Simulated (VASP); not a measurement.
# BAsI6 (P1) in VASP: single point with PBEsol

Aim: the single point of BAsI6 with PBEsol.

Program: VASP 6.6.1. These are calculated values, not measurements. Logs are shortened: lines on timing, memory, paths and dates and some standing lists are left out, and cuts for length are marked.

## Step 1: The cell of the first run

The typed cell holds 8 atoms: a = 4.216 Å, b = 6.049 Å, c = 11.985 Å, α = 89.96°, β = 89.98°, γ = 90.04°.

## Step 2: Single point, PBEsol

INCAR reads:

```
SYSTEM = BAsI6
  PREC = Accurate
  ENCUT = 520
  EDIFF = 1E-7
  ISMEAR = -1
  SIGMA = 0.05
  LREAL = .FALSE.
  LASPH = .TRUE.
  NELM = 100
  ALGO = Normal
  ISIF = 2
  LWAVE = .FALSE.
  LCHARG = .FALSE.
  GGA = PS
  NBANDS = 35
```

KPOINTS reads:

```
Automatic mesh
0
G
  4 4 2
  0 0 0
```

POSCAR reads:

```
BAsI6
1.0
    4.2158763588     -0.0057822364      0.0025392682
    0.0038529204      6.0492940140      0.0022593798
   -0.0032451565      0.0034138932     11.9852209148
B As I
1 1 6
Direct
   -0.0629184392     -0.3682246883     -0.0010038315
    0.1326901553     -0.0500053025      0.4989745657
    0.6852234814      0.9345085300     -0.0010765717
    0.0514790357      0.5253882201      0.4990924292
    0.5365369063     -0.0035722637      0.3303195131
    0.5362240254     -0.0036951483      0.6676147506
    0.0556987779      0.4809550520      0.1525779028
    0.0558467042      0.4810550715      0.8454794994
```

Potentials or basis: VASP PAW PBE potentials, release 64 (B, As, I).

Run with:

```console
> cat potpaw_PBE.64/B/POTCAR potpaw_PBE.64/As/POTCAR potpaw_PBE.64/I/POTCAR > POTCAR
> mpirun -np 1 vasp_std > vasp.out
```

OUTCAR:

```text
SYSTEM = BAsI6
   PREC = Accurate
   ENCUT = 520
   EDIFF = 1E-7
   ISMEAR = -1
   LREAL = .FALSE.
   LASPH = .TRUE.
   NELM = 100
   ISIF = 2
   GGA = PS

 ion  position               nearest neighbor table
   1  0.937  0.632  0.999-   8 2.11   7 2.11   3 2.12
   2  0.133  0.950  0.499-   4 2.59   5 2.66   6 2.66   5 3.24   6 3.24
   3  0.685  0.935  0.999-   1 2.12
   4  0.051  0.525  0.499-   2 2.59
   5  0.537  0.996  0.330-   2 2.66   2 3.24
   6  0.536  0.996  0.668-   2 2.66   2 3.24
   7  0.056  0.481  0.153-   1 2.11
   8  0.056  0.481  0.845-   1 2.11

  LATTYP: Found a triclinic cell.
 ALAT       =    10.3737010916
 B/A-ratio  =     0.4064008642
 C/A-ratio  =     1.1553467499
 COS(alpha) =     0.0003311566
 COS(beta)  =     0.0006529649
 COS(gamma) =     0.8123734770

  Lattice vectors:

 A1 = (  -8.4356056380,  -6.0377295412,  -0.0073379162)
 A2 = (  -4.2158763588,   0.0057822364,  -0.0025392682)
 A3 = (   0.0032451565,  -0.0034138932, -11.9852209148)

Analysis of symmetry for initial positions (statically):
=====================================================================
 Subroutine PRICEL returns:
 Original cell was already a primitive cell.

 Routine SETGRP: Setting up the symmetry group for a
 triclinic supercell.

 Subroutine GETGRP returns: Found  1 space group operations
 (whereof  1 operations were pure point group operations)
 out of a pool of  2 trial point group operations.

The static configuration has the point symmetry C_1 .

Analysis of symmetry for dynamics (positions and initial velocities):
=====================================================================
 Subroutine PRICEL returns:
 Original cell was already a primitive cell.

 Routine SETGRP: Setting up the symmetry group for a
 triclinic supercell.

 Subroutine GETGRP returns: Found  1 space group operations
 (whereof  1 operations were pure point group operations)
 out of a pool of  2 trial point group operations.

The dynamic configuration has the point symmetry C_1 .

 Subroutine INISYM returns: Found  1 space group operations
 (whereof  1 operations are pure point group operations),
 and found     1 'primitive' translations

----------------------------------------------------------------------------------------

                                     Primitive cell

  volume of cell :     305.6603

  direct lattice vectors                    reciprocal lattice vectors
     4.215876359 -0.005782236  0.002539268     0.237198361 -0.000151101  0.000064268
     0.003852920  6.049294014  0.002259380     0.000226755  0.165308420 -0.000047025
    -0.003245157  0.003413893 11.985220915    -0.000050297 -0.000031131  0.083436088

  length of vectors
     4.215881089  6.049295663 11.985221840     0.237198418  0.165308582  0.083436109

  position of ions in fractional coordinates (direct lattice)
     0.937081561  0.631775312  0.998996168
     0.132690155  0.949994698  0.498974566
     0.685223481  0.934508530  0.998923428
     0.051479036  0.525388220  0.499092429
     0.536536906  0.996427736  0.330319513
     0.536224025  0.996304852  0.667614751
     0.055698778  0.480955052  0.152577903
     0.055846704  0.481055072  0.845479499

  ion indices of the primitive-cell ions
   primitive index   ion index
                 1           1
                 2           2
                 3           3
                 4           4
                 5           5
                 6           6
                 7           7
                 8           8

----------------------------------------------------------------------------------------

 KPOINTS: Automatic mesh

Automatic generation of k-mesh.
 Grid dimensions read from file:
 generate k-points for:    4    4    2

 Generating k-lattice:

  Cartesian coordinates                     Fractional coordinates (reciprocal lattice)
     0.059299590 -0.000037775  0.000016067     0.250000000 -0.000000000 -0.000000000
     0.000056689  0.041327105 -0.000011756    -0.000000000  0.250000000  0.000000000
    -0.000025149 -0.000015565  0.041718044     0.000000000 -0.000000000  0.500000000

  Length of vectors
     0.059299604  0.041327145  0.041718054

  Shift w.r.t. Gamma in fractional coordinates (k-lattice)
     0.000000000  0.000000000  0.000000000

 Subroutine IBZKPT returns following result:
 ===========================================

 Found     20 irreducible k-points:

 Following reciprocal coordinates:
            Coordinates               Weight
  0.000000  0.000000  0.000000      1.000000
  0.250000  0.000000 -0.000000      2.000000
  0.500000  0.000000 -0.000000      1.000000
 -0.000000  0.250000  0.000000      2.000000
  0.250000  0.250000 -0.000000      2.000000
  0.500000  0.250000 -0.000000      2.000000
[... 12 lines left out ...]
  0.250000  0.500000  0.500000      2.000000
  0.500000  0.500000  0.500000      1.000000
   k-points           NKPTS =     20   k-points in BZ     NKDIM =     20   number of bands    NBANDS=     35
   number of dos      NEDOS =    301   number of ions     NIONS =      8
   total plane-waves  NPLWV = 138240
   dimension x,y,z NGX =    32 NGY =   48 NGZ =   90
   dimension x,y,z NGXF=    64 NGYF=   96 NGZF=  180
   ions per type =               1   1   6
   NGX,Y,Z   is equivalent  to a cutoff of  12.62, 13.19, 12.48 a.u.
   NGXF,Y,Z  is equivalent  to a cutoff of  25.24, 26.38, 24.97 a.u.
 SYSTEM =  BAsI6
   PREC   = accura    normal or accurate (medium, high low for compatibility)
   ISTART =      0    job   : 0-new  1-cont  2-samecut
   ICHARG =      2    charge: 1-file 2-atom 10-const
   ISPIN  =      1    spin polarized calculation?
   LNONCOLLINEAR =      F non collinear calculations
   LSORBIT =      F    spin-orbit coupling
   LASPH  =      T    aspherical Exc in radial PAW
   ENCUT  =  520.0 eV  38.22 Ry    6.18 a.u.   7.84 11.25 22.28*2*pi/ulx,y,z
   NELM   =    100;   NELMIN=  2; NELMDL= -5     # of ELM steps
   EDIFF  = 0.1E-06   stopping-criterion for ELM
   LREAL  =      F    real-space projection
   EDIFFG = 0.1E-05   stopping-criterion for IOM
   NSW    =      0    number of steps for IOM
   IBRION =     -1    ionic relax: 0-MD 1-quasi-New 2-CG
   NFREE  =      0    steps in history (QN), initial steepest desc. (CG)
   ISIF   =      2    stress and relaxation
   ISYM   =      2    0-nonsym 1-usesym 2-fastsym
   POTIM  = 0.5000    time-step for ionic-motion
   TEBEG  =    0.0;   TEEND  =   0.0 temperature during run
   PSTRESS=    0.0 pullay stress
   NELECT =      50.0000    total number of electrons
   NUPDOWN=      -1.0000    fix difference up-down
   EMIN   =  10.00;   EMAX   =-10.00  energy-range for DOS
   EFERMI =   0.00;   METHOD = LEGACY
   ISMEAR =    -1;   SIGMA  =   0.05  broadening in eV -4-tet -1-fermi 0-gaus
   EFERMI_NEDOS =   21; number of points for ismear=-14 and -15
   IALGO  =     38    algorithm
   IMIX   =      4    mixing-type and parameters
     AMIX     =   0.40;   BMIX     =  1.00
     AMIX_MAG =   1.60;   BMIX_MAG =  1.00
  volume/ion in A,a.u.               =      38.21       257.84
  Fermi-wavevector in a.u.,A,eV,Ry     =   0.895334  1.691936 10.906747  0.801623
  Thomas-Fermi vector in A             =   2.017653
   LORBIT       =      0    0 simple, 1 ext, 2 COOP (PROOUT), +10 PAW based schemes
   GGA     = PS    functional components
   LHFCALC =     F    Hartree Fock is set to
   AEXX    =    0.0000 exact exchange contribution
   IVDW    =     0    specifies the selected vdW correction
   LEPSILON=     F    determine dielectric tensor
   LRPA    =     F    only Hartree local field effects (RPA)
 non-spin polarized calculation
  energy-cutoff  :      520.00
  volume of cell :      305.66
 maximum number of plane-waves:      8285
   NGX = 15   NGY = 23   NGZ = 45

 number of electron      50.0000000 magnetization

 Free energy of the ion-electron system (eV)
  ---------------------------------------------------
  ext. energy  EPLUGINS =         0.00000000
  ---------------------------------------------------
  free energy    TOTEN  =       -23.10245796 eV

  energy without entropy =      -23.10245670  energy(sigma->0) =      -23.10245733

 E-fermi :   2.5287     XC(G=0):  -8.1092

 val. band max:        1.8970650617   @ k =   0.2500   0.5000   0.5000
 cond. band min:       3.1149925986   @ k =   0.5000   0.5000  -0.0000
 fundamental gap:      1.2179275369
 Fermi energy:         2.5287312430

 k-point     1 :       0.0000    0.0000    0.0000
  band No.  band energies     occupation
      1     -11.4761      2.00000
      2     -11.1334      2.00000
      3     -10.1230      2.00000
      4      -9.8643      2.00000
      5      -9.8520      2.00000
      6      -9.7005      2.00000
[... 27 lines left out ...]
     34       7.9690      0.00000
     35       8.5721      0.00000

 k-point     2 :       0.2500    0.0000   -0.0000
  band No.  band energies     occupation
      1     -11.2148      2.00000
      2     -10.9948      2.00000
      3      -9.9885      2.00000
      4      -9.8602      2.00000
      5      -9.7812      2.00000
      6      -9.7299      2.00000
[... 27 lines left out ...]
     34       8.3031      0.00000
     35       8.5521      0.00000

 k-point     3 :       0.5000    0.0000   -0.0000
  band No.  band energies     occupation
      1     -10.8597      2.00000
      2     -10.8159      2.00000
      3      -9.8976      2.00000
      4      -9.8456      2.00000
      5      -9.8319      2.00000
      6      -9.7179      2.00000
[... 27 lines left out ...]
     34       7.9516      0.00000
     35       8.0894      0.00000

 k-point     4 :      -0.0000    0.2500    0.0000
  band No.  band energies     occupation
      1     -11.3981      2.00000
      2     -11.0826      2.00000
      3     -10.0823      2.00000
      4      -9.9670      2.00000
      5      -9.8897      2.00000
      6      -9.7968      2.00000
[... 27 lines left out ...]
     34       8.2571      0.00000
     35       8.5064      0.00000

 k-point     5 :       0.2500    0.2500   -0.0000
  band No.  band energies     occupation
      1     -11.1355      2.00000
      2     -10.9545      2.00000
      3      -9.9592      2.00000
      4      -9.9293      2.00000
      5      -9.8069      2.00000
      6      -9.8064      2.00000
[... 486 lines left out ...]
 k-point    18 :       0.0000    0.5000    0.5000
  band No.  band energies     occupation
      1     -11.3008      2.00000
      2     -11.0320      2.00000
      3     -10.0971      2.00000
      4     -10.0212      2.00000
      5      -9.9371      2.00000
      6      -9.8936      2.00000
[... 27 lines left out ...]
     34       8.2871      0.00000
     35       8.3126      0.00000

 k-point    19 :       0.2500    0.5000    0.5000
  band No.  band energies     occupation
      1     -11.0414      2.00000
      2     -10.9136      2.00000
      3     -10.0275      2.00000
      4      -9.9508      2.00000
      5      -9.8416      2.00000
      6      -9.8286      2.00000
[... 27 lines left out ...]
     34       9.0441      0.00000
     35       9.0599      0.00000

 k-point    20 :       0.5000    0.5000    0.5000
  band No.  band energies     occupation
      1     -10.7812      2.00000
      2     -10.6844      2.00000
      3      -9.9737      2.00000
      4      -9.9127      2.00000
      5      -9.8028      2.00000
      6      -9.6998      2.00000
[... 27 lines left out ...]
     34       8.7625      0.00000
     35       8.9440      0.00000

------------------------ aborting loop because EDIFF is reached ----------------------------------------

  FORCE on cell =-STRESS in cart. coord.  units (eV):
  Direction    XX          YY          ZZ          XY          YZ          ZX
  --------------------------------------------------------------------------------------
  -------------------------------------------------------------------------------------
  Total        0.0727531      0.1367261      0.1572244     -0.0207893     -0.0029982     -0.0009238
  in kB        0.3813497      0.7166762      0.8241221     -0.1089710     -0.0157158     -0.0048423
  external PRESSURE =       0.6407160 kB  Pullay stress =       0.0000000 kB

 VOLUME and BASIS-vectors are now :
 -----------------------------------------------------------------------------
  energy-cutoff  :      520.00
  volume of cell :      305.66
      direct lattice vectors                 reciprocal lattice vectors
     4.215876359 -0.005782236  0.002539268     0.237198361 -0.000151101  0.000064268
     0.003852920  6.049294014  0.002259380     0.000226755  0.165308420 -0.000047025
    -0.003245157  0.003413893 11.985220915    -0.000050297 -0.000031131  0.083436088

 POSITION                                       TOTAL-FORCE (eV/Angst)
 -----------------------------------------------------------------------------------
      3.94981      3.81979     11.97700        -0.000299      0.002008      0.000359
      0.56145      5.74773      5.98280        -0.016580      0.025129     -0.000001
      2.88918      5.65256     11.97617        -0.011777      0.020844      0.000091
      0.21743      3.17963      5.98305        -0.002106     -0.027406      0.000042
      2.26474      6.02571      3.96257         0.008507      0.001693     -0.014121
      2.26233      6.02612      8.00512         0.008639      0.001782      0.014125
      0.23618      2.90964      1.82991         0.006755     -0.011913      0.023271
      0.23455      2.91261     10.13449         0.006863     -0.012137     -0.023767
 -----------------------------------------------------------------------------------
    total drift:                                0.000047     -0.000365     -0.000074

  FREE ENERGIE OF THE ION-ELECTRON SYSTEM (eV)
  ---------------------------------------------------
  free  energy   TOTEN  =       -23.1024579617 eV

  energy  without entropy=      -23.1024566985  energy(sigma->0) =      -23.10245733
```

Wall time 8 min (1 thread of Intel Xeon 8259CL, shared host); peak memory 0.47 GiB.

What came out:

```
Free energy            : -23.1025 eV
Pressure               : 0.1 GPa
Largest force          : 0.030 eV/Å
Band gap on the k mesh : 1.22 eV (least direct gap 1.28 eV)
```

Forces on the atoms (eV/Å):
```
B    0.000  0.002  0.000
As  -0.017  0.025  0.000
I   -0.012  0.021  0.000
I   -0.002 -0.027  0.000
I    0.009  0.002 -0.014
I    0.009  0.002  0.014
I    0.007 -0.012  0.023
I    0.007 -0.012 -0.024
```

Caveat: the PAW data sets were made with another functional, which shifts forces and pressure a little; spin-orbit coupling is left out, which moves the levels of the heavy elements.
